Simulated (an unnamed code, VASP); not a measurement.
# HfTeSe5 in VASP and in the unnamed code

```
Hf Te Se
1.0
     4.00124    2.31011    3.72373
    -4.00124    2.31011    3.72373
     0.00000   -4.62023    3.72373
Hf Te Se
1 1 5
Cartesian
  0.0000 0.0000 5.5856
  0.0000 0.0000 0.0000
  -0.0408 2.3101 3.7237
  -1.9802 -1.1904 3.7237
  2.0210 -1.1197 3.7237
  0.0000 0.0000 8.5719
  0.0000 0.0000 2.5993
```

Alike in both runs: functional PBE; k mesh 2 × 2 × 2; occupations gaussian, width 0.15 eV; no spin polarisation.

The unnamed code relaxed the structure, and its values are those at the end. VASP's run is a single point on that final structure, the one shown.

|  | VASP | unnamed code |
| --- | --- | --- |
| version | VASP 6.6.1 | unnamed code |
| potentials or method | VASP PAW PBE potentials, release 64 (Hf_pv, Te, Se) | scalar-relativistic, plane waves, PAW |
| plane-wave cutoff (eV) | 500 | 420 |
| valence electrons in the cell | 46 | 122 |

```tsv
	VASP	unnamed code	unnamed code less VASP
gap on the k mesh at the Fermi level (eV)	none	none	-
pressure (GPa)	0.0	0.1	+0.10
rms of the force components (eV/Å)	0.015	0.020	+0.0048
```

A gap of «none» marks a metal or a gap that the smearing closes. VASP's potentials hold 46 valence electrons a cell and the unnamed code's 122, so a difference there can come from the potentials and not from the codes.

The k mesh is coarse, so the values compare programs but aren't converged. Neither program's run includes spin-orbit coupling.

Cost of the runs:

- unnamed code: 89 s of wall time on 1 thread of an Intel Xeon Platinum 8259CL (Skylake/Cascade Lake), started by `dft run input.yaml --threads 1 --pin off --max-ram 2560MiB --backend cpu --events-out ev --progress --plain --runs-dir out`.

Each run was timed once on a shared host, so it is rough. The unnamed code's time covers its whole relaxation, of 17 steps. The unnamed code was a development build. These times show the scale of the cost.
